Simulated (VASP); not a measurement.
# MgZn15O16 (P1) in VASP: single point with PBEsol

Aim: the single point of MgZn15O16 with PBEsol.

Program: VASP 6.6.1. These are calculated values, not measurements. Logs are shortened: lines on timing, memory, paths and dates and some standing lists are left out, and cuts for length are marked.

### 1 The cell of the first run

The typed cell holds 192 atoms: a = 12.937 Å, b = 16.806 Å, c = 10.406 Å, α = 90.00°, β = 90.00°, γ = 90.00°.

### 2 Single point, PBEsol

INCAR

```
PREC = Accurate ; ENCUT = 520
EDIFF = 1E-7 ; ISMEAR = -1
SIGMA = 0.05 ; LREAL = Auto
LASPH = T ; NELM = 60
ALGO = Normal ; ISIF = 2
LWAVE = F ; LCHARG = T
GGA = PS ; LELF = T
LVHAR = T ; NBANDS = 936
NCORE = 2
```

KPOINTS

```
Automatic mesh
0
Gamma
  1 1 1
  0.5 0.5 0.5
```

POSCAR

```
MgZn15O16
1.0
   12.9369800000      0.0000000000      0.0000000000
    0.0000000000     16.8056300000      0.0000000000
    0.0000000000      0.0000000000     10.4062740000
Zn Mg O
90 6 96
Direct
    0.1261480000      0.0533840000      0.2471540000
    0.1256980000      0.0546200000      0.7524000000
    0.0021250000      0.2223490000      0.2473730000
    0.0014110000      0.2218590000      0.7494150000
    0.3735810000      0.0534840000      0.2494040000
    0.3758140000      0.0562880000      0.7460830000
[... 184 lines left out ...]
    0.7520990000      0.8886600000      0.4403020000
    0.7477400000      0.8885720000      0.9414040000
```

Potentials or basis: VASP PAW PBE potentials, release 64 (Zn, Mg, O).

Run with:

```
cat potpaw_PBE.64/Zn/POTCAR potpaw_PBE.64/Mg/POTCAR potpaw_PBE.64/O/POTCAR > POTCAR
mpirun -np 8 vasp_std > vasp.out
```

OUTCAR:

```text
PREC = Accurate
   ENCUT = 520
   EDIFF = 1E-7
   ISMEAR = -1
   LREAL = Auto
   LASPH = T
   NELM = 60
   ISIF = 2
   GGA = PS

 ion  position               nearest neighbor table
   1  0.126  0.053  0.247- 125 1.95  99 1.95  97 2.00 145 2.00  95 3.22  92 3.23
   2  0.126  0.055  0.752- 146 1.93 100 1.95  98 1.98 126 1.99  91 3.23  95 3.24
   3  0.002  0.222  0.247- 101 1.92  97 1.96 147 1.97 127 1.97
   4  0.001  0.222  0.749- 148 1.93 102 1.94  98 1.99 128 2.02  91 3.19
   5  0.374  0.053  0.249- 135 1.93 149 1.97  99 1.99 105 2.02  95 3.20  92 3.20
   6  0.376  0.056  0.746- 106 1.90 150 1.96 100 1.96 136 2.00  95 3.19  91 3.24
   7  0.248  0.224  0.245- 101 1.92  99 1.98 107 1.99 151 2.02  95 3.25
   8  0.125  0.391  0.250- 109 1.96 103 1.97 153 1.98 101 2.03
   9  0.124  0.388  0.748- 104 1.97 102 1.97 110 1.98 154 1.99  91 3.23
  10  0.001  0.556  0.251- 155 1.96 137 2.00 111 2.00 103 2.01  94 3.22
  11  0.002  0.556  0.748- 112 1.96 138 1.99 156 1.99 104 2.01
  12  0.624  0.055  0.248- 141 1.93 105 1.95 115 1.98 157 1.99  96 3.24
  13  0.623  0.056  0.749- 106 1.96 116 1.96 158 1.97 142 2.02  96 3.25
  14  0.499  0.221  0.248- 105 1.92 107 1.96 117 1.96 159 1.97
  15  0.498  0.222  0.749- 108 1.98 106 1.98 118 1.99 160 2.00  91 3.23
  16  0.375  0.390  0.250- 109 1.93 161 1.96 119 1.96 107 1.99
  17  0.376  0.389  0.749- 162 1.96 108 1.97 120 1.97 110 1.98  91 3.26
  18  0.250  0.555  0.247- 111 1.95 109 1.97 121 1.97 163 1.99
  19  0.252  0.556  0.753- 164 1.95 122 1.98 110 1.99 112 1.99
  20  0.125  0.722  0.253- 165 1.93 111 1.96 123 1.97 113 1.97  94 3.21  92 3.23
  21  0.124  0.722  0.749- 114 1.94 166 1.97 124 1.97 112 1.99
  22  0.998  0.889  0.244- 143 1.92 113 1.96 125 1.99 167 2.05  94 3.21  92 3.29
  23  1.000  0.888  0.749- 168 1.93 126 1.97 144 1.98 114 2.00
  24  0.876  0.055  0.248- 143 1.97  97 1.98 115 2.00 169 2.01  96 3.20
  25  0.877  0.056  0.746-  98 1.91 116 1.95 144 1.95 170 2.03  96 3.23
  26  0.752  0.222  0.251- 171 1.94 127 1.97 115 1.98 117 1.98  96 3.19
  27  0.752  0.223  0.753- 128 1.94 172 1.95 118 1.97 116 2.03  96 3.15
  28  0.625  0.388  0.247- 119 1.98 129 1.99 117 2.00 173 2.01
  29  0.626  0.387  0.750- 174 1.94 118 1.94 130 1.97 120 2.03
  30  0.499  0.554  0.247- 119 1.91 121 1.96 131 1.96 175 2.00  93 3.25
  31  0.500  0.555  0.750- 120 1.94 122 1.97 132 1.98 176 1.99
  32  0.375  0.724  0.250- 123 1.95 133 1.95 177 1.99 121 2.00  92 3.18  93 3.22
  33  0.375  0.720  0.749- 122 1.93 134 1.97 124 2.00 178 2.01
  34  0.250  0.888  0.744- 124 1.92 126 1.95 136 1.96 180 2.05
  35  0.874  0.389  0.247- 127 1.95 129 1.95 103 1.95 181 2.01
  36  0.878  0.389  0.748- 104 1.92 182 1.95 128 1.96 130 2.00
  37  0.751  0.555  0.249- 137 1.94 129 1.94 131 1.99 183 2.01  94 3.24  93 3.25
  38  0.750  0.555  0.748- 132 1.93 130 1.96 138 1.97 184 2.01
  39  0.623  0.719  0.748- 132 1.94 134 1.97 186 2.02 140 2.03
  40  0.502  0.891  0.250- 187 1.94 141 1.95 133 1.98 135 2.01  92 3.23  93 3.24
  41  0.498  0.890  0.750- 136 1.93 142 1.96 134 1.98 188 2.00
  42  0.876  0.722  0.747- 114 1.94 138 1.94 140 2.00 190 2.00
  43  0.752  0.886  0.251- 139 1.90 191 1.97 143 1.99 141 2.02  94 3.19  93 3.21
  44  0.750  0.889  0.747- 144 1.95 142 1.95 140 1.97 192 2.02
  45  0.999  0.112  0.495- 169 1.94 147 1.94 145 1.98  98 2.03  95 3.25
  46  0.999  0.112  0.999- 170 1.92  97 1.93 148 1.95 146 2.01  96 3.19
  47  0.249  0.111  0.001- 146 1.95  99 1.97 150 1.99 152 2.01  91 3.23
  48  0.125  0.278  0.497- 147 1.97 151 1.97 153 1.98 102 2.00  91 3.20  95 3.22
  49  0.123  0.279  0.001- 154 1.94 101 1.95 148 1.99 152 2.02  91 3.24
  50  0.996  0.447  0.501- 155 1.93 104 1.93 181 1.95 153 2.04
  51  0.999  0.445  0.001- 103 1.94 156 1.96 182 2.00 154 2.01
  52  0.499  0.112  0.497- 159 1.94 149 1.97 157 2.01 106 2.01  95 3.22
  53  0.501  0.109  1.000- 158 1.98 105 1.99 150 2.00 160 2.01  96 3.26
  54  0.377  0.277  0.500- 108 1.92 159 1.95 161 1.98 151 1.99  91 3.20  95 3.22
  55  0.375  0.276  0.997- 160 1.92 152 1.93 107 1.96 162 1.99  91 3.21
  56  0.249  0.444  0.502- 153 1.93 110 1.94 161 1.99 163 2.00
  57  0.248  0.446  0.000- 154 1.95 164 1.96 109 1.98 162 2.03
  58  0.125  0.612  0.501- 165 1.91 112 1.93 163 1.97 155 2.01
  59  0.125  0.612  0.998- 164 1.96 166 1.98 156 1.98 111 1.98
  60  0.001  0.776  0.496- 165 1.96 189 1.98 167 1.98 114 1.99  94 3.18
  61  0.999  0.776  0.997- 190 1.93 166 1.94 168 2.00 113 2.01  94 3.18
  62  0.751  0.111  0.499- 169 1.94 157 1.96 171 1.99 116 2.00
  63  0.626  0.279  0.501- 173 1.94 171 1.95 118 2.00 159 2.00
  64  0.626  0.277  0.000- 117 1.96 172 1.96 160 1.98 174 1.99  96 3.20
  65  0.500  0.445  0.498- 120 1.95 175 1.97 173 1.98 161 1.99
  66  0.500  0.446  0.999- 176 1.92 162 1.97 174 1.99 119 2.00
  67  0.374  0.614  0.498- 177 1.93 163 1.97 122 1.98 175 2.02
  68  0.375  0.613  0.999- 178 1.91 121 1.97 164 1.98 176 2.00
  69  0.252  0.778  0.501- 177 1.95 124 1.96 179 1.96 165 2.04  92 3.20
  70  0.249  0.777  0.997- 178 1.95 180 1.96 166 1.97 123 2.02  92 3.22
  71  0.126  0.946  0.496- 145 1.93 167 1.94 179 1.98 126 2.02  92 3.19  95 3.22
  72  0.124  0.947  0.999- 146 1.91 125 1.96 168 2.00 180 2.01  92 3.24
  73  0.873  0.279  0.499- 181 1.91 171 1.96 128 1.97 147 2.02
  74  0.873  0.278  0.997- 172 1.91 182 1.96 148 2.02 127 2.03  96 3.17
  75  0.752  0.445  0.499- 183 1.94 130 1.97 173 1.98 181 2.00
  76  0.750  0.444  0.004- 129 1.93 184 1.96 182 1.98 174 1.98
  77  0.627  0.610  0.500- 183 1.92 175 1.96 132 1.98 185 1.99  93 3.22
  78  0.624  0.610  0.998- 176 1.93 186 1.96 184 1.97 131 2.00  93 3.23
  79  0.501  0.777  0.500- 187 1.94 177 1.96 185 1.97 134 2.00  93 3.19
  80  0.501  0.776  0.997- 186 1.95 178 1.97 188 1.97 133 2.05  93 3.21
  81  0.375  0.942  0.497- 179 1.93 187 1.96 136 1.98 149 1.98  92 3.16  95 3.27
  82  0.376  0.946  0.002- 135 1.93 188 1.96 150 1.97 180 2.00  92 3.19
[... 114 lines left out ...]
 191  0.752  0.889  0.440-  87 1.95  89 1.96  43 1.97  85 1.98
 192  0.748  0.889  0.941-  86 1.94  88 1.95  90 1.98  44 2.02

  LATTYP: Found a simple orthorhombic cell.
 ALAT       =    10.4062740000
 B/A-ratio  =     1.2431904061
 C/A-ratio  =     1.6149517109

  Lattice vectors:

 A1 = (   0.0000000000,   0.0000000000,  10.4062740000)
 A2 = (  12.9369800000,   0.0000000000,   0.0000000000)
 A3 = (   0.0000000000,  16.8056300000,   0.0000000000)

Analysis of symmetry for initial positions (statically):
=====================================================================
 Subroutine PRICEL returns:
 Original cell was already a primitive cell.

 Routine SETGRP: Setting up the symmetry group for a
 simple orthorhombic supercell.

 Subroutine GETGRP returns: Found  1 space group operations
 (whereof  1 operations were pure point group operations)
 out of a pool of  8 trial point group operations.

The static configuration has the point symmetry C_1 .

Analysis of symmetry for dynamics (positions and initial velocities):
=====================================================================
 Subroutine PRICEL returns:
 Original cell was already a primitive cell.

 Routine SETGRP: Setting up the symmetry group for a
 simple orthorhombic supercell.

 Subroutine GETGRP returns: Found  1 space group operations
 (whereof  1 operations were pure point group operations)
 out of a pool of  8 trial point group operations.

The dynamic configuration has the point symmetry C_1 .

 Subroutine INISYM returns: Found  1 space group operations
 (whereof  1 operations are pure point group operations),
 and found     1 'primitive' translations

----------------------------------------------------------------------------------------

                                     Primitive cell

  volume of cell :    2262.4707

  direct lattice vectors                    reciprocal lattice vectors
    12.936980000  0.000000000  0.000000000     0.077297793  0.000000000  0.000000000
     0.000000000 16.805630000  0.000000000     0.000000000  0.059503869  0.000000000
     0.000000000  0.000000000 10.406274000     0.000000000  0.000000000  0.096095874

  length of vectors
    12.936980000 16.805630000 10.406274000     0.077297793  0.059503869  0.096095874

  position of ions in fractional coordinates (direct lattice)
     0.126148000  0.053384000  0.247154000
     0.125698000  0.054620000  0.752400000
     0.002125000  0.222349000  0.247373000
     0.001411000  0.221859000  0.749415000
     0.373581000  0.053484000  0.249404000
     0.375814000  0.056288000  0.746083000
[... 144 lines left out ...]
     0.250652000  0.221737000  0.438765000
     0.251844000  0.223771000  0.937477000
   k-points           NKPTS =      1   k-points in BZ     NKDIM =      1   number of bands    NBANDS=    936
   number of dos      NEDOS =    301   number of ions     NIONS =    192
   total plane-waves  NPLWV = 967680
   dimension x,y,z NGX =    96 NGY =  126 NGZ =   80
   dimension x,y,z NGXF=   192 NGYF=  252 NGZF=  160
   ions per type =              90   6  96
   NGX,Y,Z   is equivalent  to a cutoff of  12.34, 12.46, 12.78 a.u.
   NGXF,Y,Z  is equivalent  to a cutoff of  24.67, 24.93, 25.56 a.u.
 SYSTEM =  unknown system
   PREC   = accura    normal or accurate (medium, high low for compatibility)
   ISTART =      0    job   : 0-new  1-cont  2-samecut
   ICHARG =      2    charge: 1-file 2-atom 10-const
   ISPIN  =      1    spin polarized calculation?
   LNONCOLLINEAR =      F non collinear calculations
   LSORBIT =      F    spin-orbit coupling
   LASPH  =      T    aspherical Exc in radial PAW
   ENCUT  =  520.0 eV  38.22 Ry    6.18 a.u.  24.05 31.25 19.35*2*pi/ulx,y,z
   NELM   =     60;   NELMIN=  2; NELMDL= -5     # of ELM steps
   EDIFF  = 0.1E-06   stopping-criterion for ELM
   LREAL  =      T    real-space projection
   EDIFFG = 0.1E-05   stopping-criterion for IOM
   NSW    =      0    number of steps for IOM
   IBRION =     -1    ionic relax: 0-MD 1-quasi-New 2-CG
   NFREE  =      0    steps in history (QN), initial steepest desc. (CG)
   ISIF   =      2    stress and relaxation
   ISYM   =      2    0-nonsym 1-usesym 2-fastsym
   POTIM  = 0.5000    time-step for ionic-motion
   TEBEG  =    0.0;   TEEND  =   0.0 temperature during run
   PSTRESS=    0.0 pullay stress
   NELECT =    1668.0000    total number of electrons
   NUPDOWN=      -1.0000    fix difference up-down
   EMIN   =  10.00;   EMAX   =-10.00  energy-range for DOS
   EFERMI =   0.00;   METHOD = LEGACY
   ISMEAR =    -1;   SIGMA  =   0.05  broadening in eV -4-tet -1-fermi 0-gaus
   EFERMI_NEDOS =   21; number of points for ismear=-14 and -15
   IALGO  =     38    algorithm
   IMIX   =      4    mixing-type and parameters
     AMIX     =   0.40;   BMIX     =  1.00
     AMIX_MAG =   1.60;   BMIX_MAG =  1.00
  volume/ion in A,a.u.               =      11.78        79.52
  Fermi-wavevector in a.u.,A,eV,Ry     =   1.478924  2.794761 29.758883  2.187216
  Thomas-Fermi vector in A             =   2.593145
   LORBIT       =      0    0 simple, 1 ext, 2 COOP (PROOUT), +10 PAW based schemes
   GGA     = PS    functional components
   LHFCALC =     F    Hartree Fock is set to
   AEXX    =    0.0000 exact exchange contribution
   IVDW    =     0    specifies the selected vdW correction
   LEPSILON=     F    determine dielectric tensor
   LRPA    =     F    only Hartree local field effects (RPA)
 non-spin polarized calculation
  energy-cutoff  :      520.00
  volume of cell :     2262.47
 maximum number of plane-waves:     60992
 NGX is ok and might be reduce to    96

 number of electron    1668.0000011 magnetization

 Free energy of the ion-electron system (eV)
  ---------------------------------------------------
  ext. energy  EPLUGINS =         0.00000000
  ---------------------------------------------------
  free energy    TOTEN  =      -946.42539184 eV

  energy without entropy =     -946.42539184  energy(sigma->0) =     -946.42539184

 E-fermi :   2.2236     XC(G=0): -11.1592

 val. band max:        0.9596163958   @ k =   0.5000   0.5000   0.5000
 cond. band min:       3.6775747053   @ k =   0.5000   0.5000   0.5000
 fundamental gap:      2.7179583094
 Fermi energy:         2.2235836246

 k-point     1 :       0.5000    0.5000    0.5000
  band No.  band energies     occupation
      1     -16.8296      2.00000
      2     -16.8160      2.00000
      3     -16.7468      2.00000
      4     -16.7235      2.00000
      5     -16.7061      2.00000
      6     -16.6856      2.00000
[... 838 lines left out ...]
    845       5.0826      0.00000
    846       5.1133      0.00000
 [bands above 846 left out]

------------------------ aborting loop because EDIFF is reached ----------------------------------------

  FORCE on cell =-STRESS in cart. coord.  units (eV):
  Direction    XX          YY          ZZ          XY          YZ          ZX
  --------------------------------------------------------------------------------------
  -------------------------------------------------------------------------------------
  Total       10.1736271     21.3053737     17.4500055      2.2601406     -2.2472437     -0.9405242
  in kB        7.2044932     15.0874824     12.3572886      1.6005273     -1.5913943     -0.6660359
  external PRESSURE =      11.5497547 kB  Pullay stress =       0.0000000 kB

 VOLUME and BASIS-vectors are now :
 -----------------------------------------------------------------------------
  energy-cutoff  :      520.00
  volume of cell :     2262.47
      direct lattice vectors                 reciprocal lattice vectors
    12.936980000  0.000000000  0.000000000     0.077297793  0.000000000  0.000000000
     0.000000000 16.805630000  0.000000000     0.000000000  0.059503869  0.000000000
     0.000000000  0.000000000 10.406274000     0.000000000  0.000000000  0.096095874

 POSITION                                       TOTAL-FORCE (eV/Angst)
 -----------------------------------------------------------------------------------
      1.63197      0.89715      2.57195        -0.337699      0.151593      0.220405
      1.62615      0.91792      7.82968        -0.103141     -0.147658     -0.459328
      0.02749      3.73672      2.57423        -0.382511     -0.111733      0.158471
      0.01825      3.72848      7.79862        -0.341447     -0.082834     -0.458963
      4.83301      0.89883      2.59537         0.242526      0.438349     -0.052857
      4.86190      0.94596      7.76394        -0.601928     -0.514595      0.122947
[... 184 lines left out ...]
      9.72989     14.93449      4.58190         0.050896      0.035070     -0.120860
      9.67350     14.93301      9.79651         0.355744      0.145794     -0.305712
 -----------------------------------------------------------------------------------
    total drift:                               -0.049643      0.019976     -0.069978

  FREE ENERGIE OF THE ION-ELECTRON SYSTEM (eV)
  ---------------------------------------------------
  free  energy   TOTEN  =      -946.4253918388 eV

  energy  without entropy=     -946.4253918387  energy(sigma->0) =     -946.42539184
```

Wall time 75 min (8 MPI ranks of AMD EPYC 7R43 (Zen 3), shared host); peak memory 0.57 GiB.

Results:

* Free energy: -946.4254 eV
* Pressure: 1.2 GPa
* Largest force: 0.856 eV/Å
* Band gap on the k mesh: 2.72 eV

Stress tensor (GPa, compression positive):
```
 0.72  0.16 -0.07
 0.16  1.51 -0.16
-0.07 -0.16  1.24
```

Levels at points of the mesh, in eV from the valence-band top:
```tsv
k point	band 832	band 833	band 834	band 835	band 836	band 837
(0.50, 0.50, 0.50)	-0.02	-0.01	0.00	2.72	2.75	2.79
```

Caveat: the k points lie up to 0.60 Å⁻¹ apart; the PAW data sets were made with another functional, which shifts forces and pressure a little; a shifted mesh leaves out Γ, where band edges can lie. A k mesh can miss the band edges.
